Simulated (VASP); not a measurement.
# ScH2 (P6/mmm) in VASP: notebook

The runs below take ScH2 through single point, relaxation of cell and atoms, with PBE.

All numbers are computed with VASP 6.6.1; they aren't measurements. Logs are shortened: lines on timing, memory, paths and dates and some standing lists are left out, and cuts for length are marked.

## 1. The cell of the first run

The structure is hexagonal, space group P6/mmm (No. 191). Conventional cell: a = 3.400 Å, b = 3.400 Å, c = 3.619 Å, α = 90.00°, β = 90.00°, γ = 120.00°. Sc (site symmetry 6/mmm) has 6 H at 1.96 Å within 2.6 Å. H (site symmetry -6m2) has 3 Sc at 1.96 Å and 3 H at 1.96 Å within 2.6 Å.

## 2. Single point, PBE

INCAR reads:

```
PREC     = Accurate       # precision mode
ENCUT    = 520            # plane-wave cutoff, eV
EDIFF    = 1E-6           # SCF threshold, eV
ISMEAR   = 0              # smearing method
SIGMA    = 0.1            # smearing width, eV
LREAL    = False          # projectors in reciprocal space
LASPH    = True           # aspherical terms in the spheres
NELM     = 100            # most SCF steps
ALGO     = Normal         # electronic algorithm
ISIF     = 2              # what is computed and relaxed
LWAVE    = False          # write WAVECAR
LCHARG   = False          # write CHGCAR
GGA      = PE             # functional
NBANDS   = 14             # bands
```

KPOINTS reads:

```
regular mesh
0
Gamma
  18 18 12
```

POSCAR reads:

```
ScH2
1.0
    3.4003659003      0.0000000000      0.0000000000
   -1.7001829501      2.9448032518      0.0000000000
    0.0000000000      0.0000000000      3.6189456887
Sc H
1 2
Direct
    0.0000000000      0.0000000000      0.0000000000
    0.3333333333      0.6666666667      0.0000000000
    0.6666666667      0.3333333333      0.0000000000
```

Potentials or basis: VASP PAW PBE potentials, release 64 (Sc_sv, H).

The run is started by

```
$ cat potpaw_PBE.64/Sc_sv/POTCAR potpaw_PBE.64/H/POTCAR > POTCAR
$ mpirun -np 1 vasp_std > vasp.out
```

OUTCAR:

```text
PREC = Accurate
   ENCUT = 520
   EDIFF = 1E-6
   ISMEAR = 0
   LREAL = False
   LASPH = True
   NELM = 100
   ISIF = 2
   GGA = PE

 ion  position               nearest neighbor table
   1  0.000  0.000  0.000-   2 1.96   3 1.96   2 1.96   3 1.96   3 1.96   2 1.96
   2  0.333  0.667  0.000-   1 1.96   1 1.96   1 1.96
   3  0.667  0.333  0.000-   1 1.96   1 1.96   1 1.96

  LATTYP: Found a hexagonal cell.
 ALAT       =     3.4003659003
 C/A-ratio  =     1.0642812553

  Lattice vectors:

 A1 = (   3.4003659003,   0.0000000000,   0.0000000000)
 A2 = (  -1.7001829501,   2.9448032518,   0.0000000000)
 A3 = (   0.0000000000,   0.0000000000,   3.6189456887)

Analysis of symmetry for initial positions (statically):
=====================================================================
 Subroutine PRICEL returns:
 Original cell was already a primitive cell.

 Routine SETGRP: Setting up the symmetry group for a
 hexagonal supercell.

 Subroutine GETGRP returns: Found 24 space group operations
 (whereof 24 operations were pure point group operations)
 out of a pool of 24 trial point group operations.

The static configuration has the point symmetry D_6h.

Analysis of symmetry for dynamics (positions and initial velocities):
=====================================================================
 Subroutine PRICEL returns:
 Original cell was already a primitive cell.

 Routine SETGRP: Setting up the symmetry group for a
 hexagonal supercell.

 Subroutine GETGRP returns: Found 24 space group operations
 (whereof 24 operations were pure point group operations)
 out of a pool of 24 trial point group operations.

The dynamic configuration has the point symmetry D_6h.

 Subroutine INISYM returns: Found 24 space group operations
 (whereof 24 operations are pure point group operations),
 and found     1 'primitive' translations

----------------------------------------------------------------------------------------

                                     Primitive cell

  volume of cell :      36.2380

  direct lattice vectors                    reciprocal lattice vectors
     3.400365900  0.000000000  0.000000000     0.294085998  0.169790630  0.000000000
    -1.700182950  2.944803252  0.000000000     0.000000000  0.339581260  0.000000000
     0.000000000  0.000000000  3.618945689     0.000000000  0.000000000  0.276323572

  length of vectors
     3.400365900  3.400365900  3.618945689     0.339581260  0.339581260  0.276323572

  position of ions in fractional coordinates (direct lattice)
     0.000000000  0.000000000  0.000000000
     0.333333333  0.666666667  0.000000000
     0.666666667  0.333333333  0.000000000

  ion indices of the primitive-cell ions
   primitive index   ion index
                 1           1
                 2           2
                 3           3

----------------------------------------------------------------------------------------

 KPOINTS: regular mesh

Automatic generation of k-mesh.
 Grid dimensions read from file:
 generate k-points for:   18   18   12

 Generating k-lattice:

  Cartesian coordinates                     Fractional coordinates (reciprocal lattice)
     0.016338111  0.009432813  0.000000000     0.055555556 -0.000000000  0.000000000
     0.000000000  0.018865626  0.000000000     0.000000000  0.055555556  0.000000000
     0.000000000  0.000000000  0.023026964     0.000000000  0.000000000  0.083333333

  Length of vectors
     0.018865626  0.018865626  0.023026964

  Shift w.r.t. Gamma in fractional coordinates (k-lattice)
     0.000000000  0.000000000  0.000000000

 Subroutine IBZKPT returns following result:
 ===========================================

 Found    259 irreducible k-points:

 Following reciprocal coordinates:
            Coordinates               Weight
  0.000000  0.000000  0.000000      1.000000
  0.055556  0.000000  0.000000      6.000000
  0.111111  0.000000  0.000000      6.000000
  0.166667  0.000000  0.000000      6.000000
  0.222222  0.000000  0.000000      6.000000
  0.277778  0.000000  0.000000      6.000000
[... 16 lines left out ...]
  0.333333  0.111111  0.000000     12.000000
  0.388889  0.111111  0.000000     12.000000
 [... further k-points ...]
   k-points           NKPTS =    259   k-points in BZ     NKDIM =    259   number of bands    NBANDS=     14
   number of dos      NEDOS =    301   number of ions     NIONS =      3
   total plane-waves  NPLWV =  21952
   dimension x,y,z NGX =    28 NGY =   28 NGZ =   28
   dimension x,y,z NGXF=    56 NGYF=   56 NGZF=   56
   ions per type =               1   2
   NGX,Y,Z   is equivalent  to a cutoff of  13.69, 13.69, 12.86 a.u.
   NGXF,Y,Z  is equivalent  to a cutoff of  27.38, 27.38, 25.73 a.u.
 SYSTEM =  unknown system
   PREC   = accura    normal or accurate (medium, high low for compatibility)
   ISTART =      0    job   : 0-new  1-cont  2-samecut
   ICHARG =      2    charge: 1-file 2-atom 10-const
   ISPIN  =      1    spin polarized calculation?
   LNONCOLLINEAR =      F non collinear calculations
   LSORBIT =      F    spin-orbit coupling
   LASPH  =      T    aspherical Exc in radial PAW
   ENCUT  =  520.0 eV  38.22 Ry    6.18 a.u.   6.32  6.32  6.73*2*pi/ulx,y,z
   NELM   =    100;   NELMIN=  2; NELMDL= -5     # of ELM steps
   EDIFF  = 0.1E-05   stopping-criterion for ELM
   LREAL  =      F    real-space projection
   EDIFFG = 0.1E-04   stopping-criterion for IOM
   NSW    =      0    number of steps for IOM
   IBRION =     -1    ionic relax: 0-MD 1-quasi-New 2-CG
   NFREE  =      0    steps in history (QN), initial steepest desc. (CG)
   ISIF   =      2    stress and relaxation
   ISYM   =      2    0-nonsym 1-usesym 2-fastsym
   POTIM  = 0.5000    time-step for ionic-motion
   TEBEG  =    0.0;   TEEND  =   0.0 temperature during run
   PSTRESS=    0.0 pullay stress
   NELECT =      13.0000    total number of electrons
   NUPDOWN=      -1.0000    fix difference up-down
   EMIN   =  10.00;   EMAX   =-10.00  energy-range for DOS
   EFERMI =   0.00;   METHOD = LEGACY
   ISMEAR =     0;   SIGMA  =   0.10  broadening in eV -4-tet -1-fermi 0-gaus
   EFERMI_NEDOS =   21; number of points for ismear=-14 and -15
   IALGO  =     38    algorithm
   IMIX   =      4    mixing-type and parameters
     AMIX     =   0.40;   BMIX     =  1.00
     AMIX_MAG =   1.60;   BMIX_MAG =  1.00
  volume/ion in A,a.u.               =      12.08        81.52
  Fermi-wavevector in a.u.,A,eV,Ry     =   1.163236  2.198198 18.410298  1.353119
  Thomas-Fermi vector in A             =   2.299788
   LORBIT       =      0    0 simple, 1 ext, 2 COOP (PROOUT), +10 PAW based schemes
   GGA     = PE    functional components
   LHFCALC =     F    Hartree Fock is set to
   AEXX    =    0.0000 exact exchange contribution
   IVDW    =     0    specifies the selected vdW correction
   LEPSILON=     F    determine dielectric tensor
   LRPA    =     F    only Hartree local field effects (RPA)
 non-spin polarized calculation
 Gauss-broadening in eV      SIGMA  =   0.10
  energy-cutoff  :      520.00
  volume of cell :       36.24
 maximum number of plane-waves:       998
 NGX is ok and might be reduce to    28
   NGX = 13   NGY = 13   NGZ = 13

 number of electron      12.9999997 magnetization

 Free energy of the ion-electron system (eV)
  ---------------------------------------------------
  ext. energy  EPLUGINS =         0.00000000
  ---------------------------------------------------
  free energy    TOTEN  =       -13.67727658 eV

  energy without entropy =      -13.67046483  energy(sigma->0) =      -13.67387070

 E-fermi :   2.0303     XC(G=0):  -9.0229

 val. band max:        2.0299895045   @ k =   0.3333   0.2222   0.4167
 cond. band min:       2.0309734356   @ k =   0.1667   0.1667   0.1667
 fundamental gap:      0.0009839312
 Fermi energy:         2.0303209471

 k-point     1 :       0.0000    0.0000    0.0000
  band No.  band energies     occupation
      1     -47.4592      2.00000
      2     -26.2379      2.00000
      3     -25.8872      2.00000
      4     -25.8872      2.00000
      5      -5.9556      2.00000
      6       1.2584      2.00000
      7       3.2700      0.00000
      8       3.2700      0.00000
      9       3.7903      0.00000
     10       5.1717      0.00000
     11       5.1717      0.00000
     12       8.7195      0.00000
     13      10.8712      0.00000
     14      15.7621      0.00000

 k-point     2 :       0.0556    0.0000    0.0000
  band No.  band energies     occupation
      1     -47.4583      2.00000
      2     -26.2371      2.00000
      3     -25.8959      2.00000
      4     -25.8889      2.00000
      5      -5.8917      2.00000
      6       1.2904      2.00000
      7       2.5112      0.00000
      8       3.3181      0.00000
      9       4.6059      0.00000
     10       5.0893      0.00000
     11       5.1632      0.00000
     12       8.8608      0.00000
     13      10.8364      0.00000
     14      15.0334      0.00000

 k-point     3 :       0.1111    0.0000    0.0000
  band No.  band energies     occupation
      1     -47.4557      2.00000
      2     -26.2349      2.00000
      3     -25.9208      2.00000
      4     -25.8937      2.00000
      5      -5.7032      2.00000
      6       1.3840      2.00000
      7       1.6178      2.00000
      8       3.4605      0.00000
      9       4.8785      0.00000
     10       5.1387      0.00000
     11       5.6579      0.00000
     12       9.2470      0.00000
     13      10.7318      0.00000
     14      13.7589      0.00000
[... 324 lines left out ...]
 k-point    23 :       0.3333    0.1111    0.0000
  band No.  band energies     occupation
      1     -47.4321      2.00000
      2     -26.2146      2.00000
      3     -26.1273      2.00000
      4     -25.9552      2.00000
      5      -3.3388      2.00000
      6      -1.6108      2.00000
      7       2.4016      0.00000
      8       3.7649      0.00000
      9       4.8056      0.00000
     10       5.2591      0.00000
     11       7.2636      0.00000
     12       9.1592      0.00000
     13       9.8809      0.00000
     14      12.0449      0.00000

 k-point    24 :       0.3889    0.1111    0.0000
  band No.  band energies     occupation
      1     -47.4297      2.00000
      2     -26.2126      2.00000
      3     -26.1476      2.00000
      4     -25.9617      2.00000
      5      -2.8570      2.00000
      6      -1.9960      2.00000
      7       2.5183      0.00000
      8       3.6874      0.00000
      9       4.7704      0.00000
     10       5.5471      0.00000
     11       6.8107      0.00000
     12       8.9818      0.00000
     13       9.7281      0.00000
     14      12.1037      0.00000

 [... further k-points ...]
[... 5 lines left out ...]
  --------------------------------------------------------------------------------------
  -------------------------------------------------------------------------------------
  Total        0.0616865      0.0616865     -0.0443633      0.0000000      0.0000000      0.0000000
  in kB        2.7273256      2.7273256     -1.9614202      0.0000000      0.0000000      0.0000000
  external PRESSURE =       1.1644104 kB  Pullay stress =       0.0000000 kB

 VOLUME and BASIS-vectors are now :
 -----------------------------------------------------------------------------
  energy-cutoff  :      520.00
  volume of cell :       36.24
      direct lattice vectors                 reciprocal lattice vectors
     3.400365900  0.000000000  0.000000000     0.294085998  0.169790630  0.000000000
    -1.700182950  2.944803252  0.000000000     0.000000000  0.339581260  0.000000000
     0.000000000  0.000000000  3.618945689     0.000000000  0.000000000  0.276323572

 POSITION                                       TOTAL-FORCE (eV/Angst)
 -----------------------------------------------------------------------------------
      0.00000      0.00000      0.00000        -0.000000     -0.000000      0.000000
     -0.00000      1.96320      0.00000         0.000000     -0.000000      0.000000
      1.70018      0.98160      0.00000         0.000000      0.000000     -0.000000
 -----------------------------------------------------------------------------------
    total drift:                               -0.000000      0.000000     -0.000000

  FREE ENERGIE OF THE ION-ELECTRON SYSTEM (eV)
  ---------------------------------------------------
  free  energy   TOTEN  =       -13.6772765825 eV

  energy  without entropy=      -13.6704648261  energy(sigma->0) =      -13.67387070
```

It took 1.8 min on 1 thread of Intel Xeon Platinum 8488C (Sapphire Rapids), shared host; peak memory 0.25 GiB.

What came out:

```yaml
Free_energy: -13.6773 eV
Pressure: 0.1 GPa
```

Stress tensor (GPa, compression positive):
```
 0.27  0.00  0.00
 0.00  0.27  0.00
 0.00  0.00 -0.20
```

[end of part 1 of 2]
